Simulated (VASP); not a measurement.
# PaSb (Pm-3m) in VASP: a series of runs

PaSb is run at these levels: PBEsol; tasks: single point.

Program: VASP 6.6.1. These are calculated values, not measurements. Logs are shortened: lines on timing, memory, paths and dates and some standing lists are left out, and cuts for length are marked.

## 1. The cell of the first run

Symmetry: Pm-3m, No. 221, cubic system. The conventional cell has a = 3.665 Å, b = 3.665 Å, c = 3.665 Å, α = 90.00°, β = 90.00°, γ = 90.00°. Within 4.2 Å of Pa (site symmetry m-3m) lie 8 Sb at 3.17 Å and 6 Pa at 3.67 Å. Within 4.2 Å of Sb (site symmetry m-3m) lie 8 Pa at 3.17 Å and 6 Sb at 3.67 Å.

## 2. Single point, PBEsol, collinear spin

Input file INCAR:

```
SYSTEM = PaSb
PREC = Accurate ; ENCUT = 520
EDIFF = 1E-6 ; ISMEAR = 0
SIGMA = 0.05 ; LREAL = .False.
LASPH = .True. ; NELM = 150
ALGO = Normal ; ISIF = 2
LWAVE = .False. ; LCHARG = .False.
ISPIN = 2 ; MAGMOM = 0.05 0
LORBIT = 11 ; LMAXMIX = 6
GGA = PS ; NBANDS = 20
```

Input file KPOINTS:

```
Automatic mesh
0
Gamma
  8 8 8
  0 0 0
```

Input file POSCAR:

```
PaSb
1.0
    3.6653903411      0.0000000000      0.0000000000
    0.0000000000      3.6653903411      0.0000000000
    0.0000000000      0.0000000000      3.6653903411
Pa Sb
1 1
Direct
    0.0000000000      0.0000000000      0.0000000000
    0.5000000000      0.5000000000      0.5000000000
```

Potentials or basis: VASP PAW PBE potentials, release 64 (Pa, Sb).

The run is started by

```console
$ cat potpaw_PBE.64/Pa/POTCAR potpaw_PBE.64/Sb/POTCAR > POTCAR
$ mpirun -np 1 vasp_std > vasp.out
```

OUTCAR:

```text
SYSTEM = PaSb
   PREC = Accurate
   ENCUT = 520
   EDIFF = 1E-6
   ISMEAR = 0
   LREAL = .False.
   LASPH = .True.
   NELM = 150
   ISIF = 2
   ISPIN = 2
   LORBIT = 11
   GGA = PS

 ion  position               nearest neighbor table
   1  0.000  0.000  0.000-   2 3.17   2 3.17   2 3.17   2 3.17   2 3.17   2 3.17   2 3.17   2 3.17

   2  0.500  0.500  0.500-   1 3.17   1 3.17   1 3.17   1 3.17   1 3.17   1 3.17   1 3.17   1 3.17

  LATTYP: Found a simple cubic cell.
 ALAT       =     3.6653903411

  Lattice vectors:

 A1 = (   3.6653903411,   0.0000000000,   0.0000000000)
 A2 = (   0.0000000000,   3.6653903411,   0.0000000000)
 A3 = (   0.0000000000,   0.0000000000,   3.6653903411)

Analysis of symmetry for initial positions (statically):
=====================================================================
 Subroutine PRICEL returns:
 Original cell was already a primitive cell.

 Routine SETGRP: Setting up the symmetry group for a
 simple cubic supercell.

 Subroutine GETGRP returns: Found 48 space group operations
 (whereof 48 operations were pure point group operations)
 out of a pool of 48 trial point group operations.

The static configuration has the point symmetry O_h .

Analysis of symmetry for dynamics (positions and initial velocities):
=====================================================================
 Subroutine PRICEL returns:
 Original cell was already a primitive cell.

 Routine SETGRP: Setting up the symmetry group for a
 simple cubic supercell.

 Subroutine GETGRP returns: Found 48 space group operations
 (whereof 48 operations were pure point group operations)
 out of a pool of 48 trial point group operations.

The dynamic configuration has the point symmetry O_h .

Analysis of structural, dynamic, and magnetic symmetry:
=====================================================================
 Subroutine PRICEL returns:
 Original cell was already a primitive cell.

 Routine SETGRP: Setting up the symmetry group for a
 simple cubic supercell.

 Subroutine GETGRP returns: Found 48 space group operations
 (whereof 48 operations were pure point group operations)
 out of a pool of 48 trial point group operations.

The overall configuration has the point symmetry O_h .

 Subroutine INISYM returns: Found 48 space group operations
 (whereof 48 operations are pure point group operations),
 and found     1 'primitive' translations

[... 105 lines left out ...]
   NELECT =      18.0000    total number of electrons
   NUPDOWN=      -1.0000    fix difference up-down
   EMIN   =  10.00;   EMAX   =-10.00  energy-range for DOS
[... 5 lines left out ...]
     AMIX     =   0.40;   BMIX     =  1.00
     AMIX_MAG =   1.60;   BMIX_MAG =  1.00
  volume/ion in A,a.u.               =      24.62       166.16
  Fermi-wavevector in a.u.,A,eV,Ry     =   1.170520  2.211962 18.641568  1.370117
  Thomas-Fermi vector in A             =   2.306977
   LORBIT       =     11    0 simple, 1 ext, 2 COOP (PROOUT), +10 PAW based schemes
   GGA     = PS    functional components
   LHFCALC =     F    Hartree Fock is set to
   AEXX    =    0.0000 exact exchange contribution
   IVDW    =     0    specifies the selected vdW correction
   LEPSILON=     F    determine dielectric tensor
   LRPA    =     F    only Hartree local field effects (RPA)
 spin polarized calculation
 Gauss-broadening in eV      SIGMA  =   0.05
  energy-cutoff  :      520.00
  volume of cell :       49.24
 maximum number of plane-waves:      1357
 NGX is ok and might be reduce to    28
   NGX = 13   NGY = 13   NGZ = 13

 number of electron      18.0000000 magnetization       0.0020569

 Free energy of the ion-electron system (eV)
  ---------------------------------------------------
  ext. energy  EPLUGINS =         0.00000000
  ---------------------------------------------------
  free energy    TOTEN  =       -15.72688681 eV

  energy without entropy =      -15.72263159  energy(sigma->0) =      -15.72475920

 E-fermi :  11.3416     XC(G=0): -11.5528

 val. band max:       11.2846914641   @ k =   0.3750   0.0000   0.0000
 cond. band min:      11.3525209122   @ k =   0.3750   0.3750   0.2500
 fundamental gap:      0.0678294481
 Fermi energy:        11.3416013378

 spin component 1

 k-point     1 :       0.0000    0.0000    0.0000
  band No.  band energies     occupation
      1     -31.0237      1.00000
      2      -7.0909      1.00000
      3      -7.0909      1.00000
      4      -7.0909      1.00000
      5       0.0588      1.00000
      6       9.4912      1.00000
[... 541 lines left out ...]
     19      17.7539      0.00000
     20      17.8569      0.00000

 [... further k-points ...]

 spin component 2

 k-point     1 :       0.0000    0.0000    0.0000
  band No.  band energies     occupation
      1     -31.0228      1.00000
      2      -7.0902      1.00000
      3      -7.0902      1.00000
      4      -7.0902      1.00000
      5       0.0589      1.00000
      6       9.4921      1.00000
[... 541 lines left out ...]
     19      17.7542      0.00000
     20      17.8577      0.00000

 [... further k-points ...]
[... 5 lines left out ...]
  --------------------------------------------------------------------------------------
  -------------------------------------------------------------------------------------
  Total        0.0260503      0.0260503      0.0260503     -0.0000000     -0.0000000      0.0000000
  in kB        0.8475447      0.8475447      0.8475447     -0.0000000     -0.0000000      0.0000000
  external PRESSURE =       0.8475447 kB  Pullay stress =       0.0000000 kB

 VOLUME and BASIS-vectors are now :
 -----------------------------------------------------------------------------
  energy-cutoff  :      520.00
  volume of cell :       49.24
      direct lattice vectors                 reciprocal lattice vectors
     3.665390341  0.000000000  0.000000000     0.272822239  0.000000000  0.000000000
     0.000000000  3.665390341  0.000000000     0.000000000  0.272822239  0.000000000
     0.000000000  0.000000000  3.665390341     0.000000000  0.000000000  0.272822239

 POSITION                                       TOTAL-FORCE (eV/Angst)
 -----------------------------------------------------------------------------------
      0.00000      0.00000      0.00000         0.000000      0.000000      0.000000
      1.83270      1.83270      1.83270         0.000000      0.000000      0.000000
 -----------------------------------------------------------------------------------
    total drift:                               -0.000000      0.000000     -0.000000

  FREE ENERGIE OF THE ION-ELECTRON SYSTEM (eV)
  ---------------------------------------------------
  free  energy   TOTEN  =       -15.7268868097 eV

  energy  without entropy=      -15.7226315860  energy(sigma->0) =      -15.72475920

 total charge

# of ion       s       p       d       f       tot
--------------------------------------------------
    1        2.169   5.865   1.438   1.195  10.666
    2        1.115   1.411   0.044   0.000   2.570
--------------------------------------------------
tot          3.283   7.276   1.482   1.195  13.236

 magnetization (x)

# of ion       s       p       d       f       tot
--------------------------------------------------
    1        0.000   0.000   0.000   0.001   0.002
    2       -0.000  -0.000   0.000   0.000  -0.000
--------------------------------------------------
tot          0.000  -0.000   0.000   0.001   0.001
```

stdout:

```text
POSCAR found type information on POSCAR PaSb
 POSCAR found :  2 types and       2 ions
 scaLAPACK will be used
 -----------------------------------------------------------------------------
|                                                                             |
|                                                                             |
|     You enforced a specific xc type in the INCAR file but a different       |
|     I HOPE YOU KNOW WHAT YOU ARE DOING!                                     |
|                                                                             |
 -----------------------------------------------------------------------------

 LDA part: xc-table for (Slater+PW92), standard interpolation
 POSCAR, INCAR and KPOINTS ok, starting setup
 FFT: planning ... GRIDC
 FFT: planning ... GRID_SOFT
 FFT: planning ... GRID
 WAVECAR not read
 entering main loop
```

It took 49 s on 1 thread of Intel Xeon Platinum 8375C at 2.90GHz (Ice Lake), shared host; peak memory 0.22 GiB.

What came out:

```yaml
Free_energy: -15.7269 eV
Pressure: 0.1 GPa
Band_gap_on_the_k_mesh: zero (filled and empty bands overlap)
Net_moment: 0.00 μB per cell
Valence_electrons_inside_the_program's_atomic_spheres: Pa 10.67; Sb 2.57
```

Caveat: the PAW data sets were made with another functional, which shifts forces and pressure a little; spin-orbit coupling is left out, which moves the levels of the heavy elements.

## 3. Single point, PBEsol, collinear spin

This run uses another cell than the first one, of 28.90 Å³/atom.

Input file INCAR:

```
SYSTEM = PaSb
  PREC = Accurate
  ENCUT = 520
  EDIFF = 1E-6
  ISMEAR = 0
  SIGMA = 0.05
  LREAL = .False.
  LASPH = .True.
  NELM = 150
  ALGO = Normal
  ISIF = 2
  LWAVE = .False.
  LCHARG = .True.
  ISPIN = 2
  MAGMOM = 2 0
  LORBIT = 11
  LMAXMIX = 6
  GGA = PS
  LELF = .True.
  LVHAR = .True.
  NBANDS = 20
```

KPOINTS is that of step 2.

Input file POSCAR:

```
PaSb
1.0
    3.8665384008      0.0000000000      0.0000000000
    0.0000000000      3.8665384008      0.0000000000
    0.0000000000      0.0000000000      3.8665384008
Pa Sb
1 1
Direct
    0.0000000000      0.0000000000      0.0000000000
    0.5000000000      0.5000000000      0.5000000000
```

Potentials or basis: VASP PAW PBE potentials, release 64 (Pa, Sb).

The run is started by

```console
$ cat potpaw_PBE.64/Pa/POTCAR potpaw_PBE.64/Sb/POTCAR > POTCAR
$ mpirun -np 1 vasp_std > vasp.out
```

OUTCAR:

```text
SYSTEM = PaSb
   PREC = Accurate
   ENCUT = 520
   EDIFF = 1E-6
   ISMEAR = 0
   LREAL = .False.
   LASPH = .True.
   NELM = 150
   ISIF = 2
   ISPIN = 2
   LORBIT = 11
   GGA = PS

 ion  position               nearest neighbor table
   1  0.000  0.000  0.000-   2 3.35   2 3.35   2 3.35   2 3.35   2 3.35   2 3.35   2 3.35   2 3.35

   2  0.500  0.500  0.500-   1 3.35   1 3.35   1 3.35   1 3.35   1 3.35   1 3.35   1 3.35   1 3.35

  LATTYP: Found a simple cubic cell.
 ALAT       =     3.8665384008

  Lattice vectors:

 A1 = (   3.8665384008,   0.0000000000,   0.0000000000)
 A2 = (   0.0000000000,   3.8665384008,   0.0000000000)
 A3 = (   0.0000000000,   0.0000000000,   3.8665384008)

Analysis of symmetry for initial positions (statically):
=====================================================================
 Subroutine PRICEL returns:
 Original cell was already a primitive cell.

 Routine SETGRP: Setting up the symmetry group for a
 simple cubic supercell.

[... 744 lines left out ...]
 spin component 2

 k-point     1 :       0.0000    0.0000    0.0000
  band No.  band energies     occupation
      1     -33.0714      1.00000
      2      -9.2152      1.00000
      3      -9.2152      1.00000
      4      -9.2152      1.00000
      5      -1.2242      1.00000
      6       8.1332      1.00000
[... 541 lines left out ...]
     19      14.5470      0.00000
     20      14.9280      0.00000

 [... further k-points ...]
[... 5 lines left out ...]
  --------------------------------------------------------------------------------------
  -------------------------------------------------------------------------------------
  Total       -4.2501333     -4.2501333     -4.2501333      0.0000000      0.0000000      0.0000000
  in kB     -117.8002319   -117.8002319   -117.8002319      0.0000000      0.0000000      0.0000000
  external PRESSURE =    -117.8002319 kB  Pullay stress =       0.0000000 kB

 VOLUME and BASIS-vectors are now :
 -----------------------------------------------------------------------------
  energy-cutoff  :      520.00
  volume of cell :       57.81
      direct lattice vectors                 reciprocal lattice vectors
     3.866538401  0.000000000  0.000000000     0.258629269  0.000000000  0.000000000
     0.000000000  3.866538401  0.000000000     0.000000000  0.258629269  0.000000000
     0.000000000  0.000000000  3.866538401     0.000000000  0.000000000  0.258629269

 POSITION                                       TOTAL-FORCE (eV/Angst)
 -----------------------------------------------------------------------------------
      0.00000      0.00000      0.00000         0.000000      0.000000      0.000000
      1.93327      1.93327      1.93327         0.000000      0.000000      0.000000
 -----------------------------------------------------------------------------------
    total drift:                               -0.000000     -0.000000     -0.000000

  FREE ENERGIE OF THE ION-ELECTRON SYSTEM (eV)
  ---------------------------------------------------
  free  energy   TOTEN  =       -15.3566349590 eV

  energy  without entropy=      -15.3499836652  energy(sigma->0) =      -15.35330931

 total charge

# of ion       s       p       d       f       tot
--------------------------------------------------
    1        2.153   5.829   1.173   1.244  10.399
    2        1.119   1.321   0.030   0.000   2.470
--------------------------------------------------
tot          3.272   7.150   1.203   1.244  12.869

 magnetization (x)

# of ion       s       p       d       f       tot
--------------------------------------------------
    1        0.020   0.016   0.163   0.547   0.746
    2       -0.005  -0.033   0.004   0.000  -0.034
--------------------------------------------------
tot          0.015  -0.017   0.168   0.547   0.712
```

It took 70 s on 1 thread of Intel Xeon Platinum 8375C at 2.90GHz (Ice Lake), shared host; peak memory 0.24 GiB.

Results:

```yaml
Free_energy: -15.3566 eV
Pressure: -11.8 GPa
Net_moment: 0.93 μB per cell
Site_moments: Pa +0.75; Sb -0.03 μB
Valence_electrons_inside_the_program's_atomic_spheres: Pa 10.40; Sb 2.47
```

Caveat: the cell stands under tension; the PAW data sets were made with another functional, which shifts forces and pressure a little; spin-orbit coupling is left out, which moves the levels of the heavy elements.

## 4. Single point, PBEsol, collinear spin (24.62 Å³/atom)

Input file INCAR:

```
PREC     = Accurate       # precision mode
ENCUT    = 520            # plane-wave cutoff, eV
EDIFF    = 1E-7           # SCF threshold, eV
ISMEAR   = 0              # smearing method
SIGMA    = 0.05           # smearing width, eV
LREAL    = False          # projectors in reciprocal space
LASPH    = True           # aspherical terms in the spheres
NELM     = 150            # most SCF steps
ALGO     = Fast           # electronic algorithm
ISIF     = 2              # what is computed and relaxed
LWAVE    = False          # write WAVECAR
LCHARG   = True           # write CHGCAR
ISPIN    = 2              # spin polarisation
MAGMOM   = 0.05 0         # initial moments
LORBIT   = 11             # projections on sites
LMAXMIX  = 6              # l up to which the mixer works
GGA      = PS             # functional
LELF     = True           # ELF
LVHAR    = True         
NBANDS   = 20             # bands
```

Input file KPOINTS:

```
regular mesh
0
Gamma
  8 8 8
```

Input file POSCAR:

```
PaSb
1.0
    3.6653903411      0.0000000000      0.0000000000
    0.0000000000      3.6653903411      0.0000000000
    0.0000000000      0.0000000000      3.6653903411
Pa Sb
1 1
Direct
    0.0000000000      0.0000000000      0.0000000000
    0.5000000000      0.5000000000      0.5000000000
```

The run is started by

```console
$ cat potpaw_PBE.64/Pa/POTCAR potpaw_PBE.64/Sb/POTCAR > POTCAR
$ mpirun -np 1 vasp_std > vasp.out
```

Wall time 85 s (1 thread of Intel Xeon Platinum 8375C at 2.90GHz (Ice Lake), shared host); peak memory 0.22 GiB.

The run converged. Its results:

| Quantity | Value |
| --- | --- |
| Free energy | -15.7269 eV |
| Pressure | 0.0 GPa |
| Band gap on the k mesh | zero (filled and empty bands overlap) |
| Net moment | 0.00 μB per cell |
| Valence electrons inside the program's atomic spheres | Pa 10.67; Sb 2.57 |

Levels at points of the mesh, in eV from the Fermi level:
Spin up:
| k point | band 7 | band 8 | band 9 | band 10 | band 11 | band 12 |
| --- | --- | --- | --- | --- | --- | --- |
| (0.00, 0.00, 0.00) | -1.85 | -0.58 | -0.58 | -0.58 | 0.45 | 0.45 |
| (0.50, 0.00, 0.00) | -1.44 | -1.44 | -0.95 | -0.26 | 0.36 | 0.57 |
| (0.50, 0.50, 0.00) | -2.67 | -1.46 | -0.71 | 0.47 | 0.47 | 1.17 |
| (0.50, 0.50, 0.50) | -5.07 | -5.07 | 0.60 | 0.60 | 0.60 | 1.07 |
Spin down:
```tsv
k point	band 7	band 8	band 9	band 10	band 11	band 12
(0.00, 0.00, 0.00)	-1.85	-0.58	-0.58	-0.58	0.45	0.45
(0.50, 0.00, 0.00)	-1.44	-1.44	-0.95	-0.26	0.36	0.57
(0.50, 0.50, 0.00)	-2.67	-1.46	-0.71	0.47	0.47	1.17
(0.50, 0.50, 0.50)	-5.07	-5.07	0.60	0.60	0.60	1.07
```

Caveat: the PAW data sets were made with another functional, which shifts forces and pressure a little; spin-orbit coupling is left out, which moves the levels of the heavy elements.

## 5. Single point, PBEsol, collinear spin (24.13 Å³/atom)

This run uses another cell than the first one, of 24.13 Å³/atom.

Input file INCAR:

```
SYSTEM = PaSb
PREC = Accurate
ENCUT = 520
EDIFF = 1E-6
ISMEAR = 0
SIGMA = 0.05
LREAL = .False.
LASPH = .True.
NELM = 150
ALGO = Normal
ISIF = 2
LWAVE = .False.
LCHARG = .False.
ISPIN = 2
MAGMOM = 0.05 0
LORBIT = 11
LMAXMIX = 6
GGA = PS
NBANDS = 20
```

Input file KPOINTS:

```
regular mesh
0
Gamma
  8 8 8
  0 0 0
```

Input file POSCAR:

```
PaSb
1.0
    3.6407896647      0.0000000000      0.0000000000
    0.0000000000      3.6407896647      0.0000000000
    0.0000000000      0.0000000000      3.6407896647
Pa Sb
1 1
Direct
    0.0000000000      0.0000000000      0.0000000000
    0.5000000000      0.5000000000      0.5000000000
```

The run is started by

```console
$ cat potpaw_PBE.64/Pa/POTCAR potpaw_PBE.64/Sb/POTCAR > POTCAR
$ mpirun -np 1 vasp_std > vasp.out
```

Wall time 58 s (1 thread of Intel Xeon Platinum 8375C at 2.90GHz (Ice Lake), shared host); peak memory 0.22 GiB.

Results (log left out):

- Free energy: -15.7193 eV
- Pressure: 2.4 GPa
- Band gap on the k mesh: zero (filled and empty bands overlap)
- Net moment: 0.00 μB per cell
- Valence electrons inside the program's atomic spheres: Pa 10.71; Sb 2.59

Levels at points of the mesh, in eV from the Fermi level:
Spin up:
| k point | band 5 | band 6 | band 7 | band 8 | band 9 | band 10 | band 11 | band 12 | band 13 | band 14 |
| --- | --- | --- | --- | --- | --- | --- | --- | --- | --- | --- |
| (0.00, 0.00, 0.00) | -11.39 | -1.93 | -1.93 | -0.58 | -0.58 | -0.58 | 0.46 | 0.46 | 0.46 | 0.88 |
| (0.50, 0.00, 0.00) | -8.69 | -5.96 | -1.48 | -1.48 | -1.01 | -0.28 | 0.38 | 0.59 | 0.59 | 0.72 |
| (0.50, 0.50, 0.00) | -9.62 | -2.69 | -2.69 | -1.49 | -0.73 | 0.49 | 0.49 | 1.22 | 1.22 | 1.22 |
| (0.50, 0.50, 0.50) | -7.92 | -5.19 | -5.19 | -5.19 | 0.62 | 0.62 | 0.62 | 1.11 | 1.11 | 1.11 |
Spin down:
```csv
k point,band 5,band 6,band 7,band 8,band 9,band 10,band 11,band 12,band 13,band 14
"(0.00, 0.00, 0.00)",-11.39,-1.93,-1.93,-0.58,-0.58,-0.58,0.47,0.47,0.47,0.88
"(0.50, 0.00, 0.00)",-8.69,-5.96,-1.48,-1.48,-1.01,-0.28,0.38,0.59,0.59,0.72
"(0.50, 0.50, 0.00)",-9.62,-2.69,-2.69,-1.48,-0.73,0.50,0.50,1.22,1.22,1.22
"(0.50, 0.50, 0.50)",-7.92,-5.19,-5.19,-5.19,0.62,0.62,0.62,1.11,1.11,1.11
```

Caveat: the PAW data sets were made with another functional, which shifts forces and pressure a little; spin-orbit coupling is left out, which moves the levels of the heavy elements.

(Part 1 of 2 ends here.)

The gap in the log of VASP goes by the Fermi energy; the results here count the filled bands.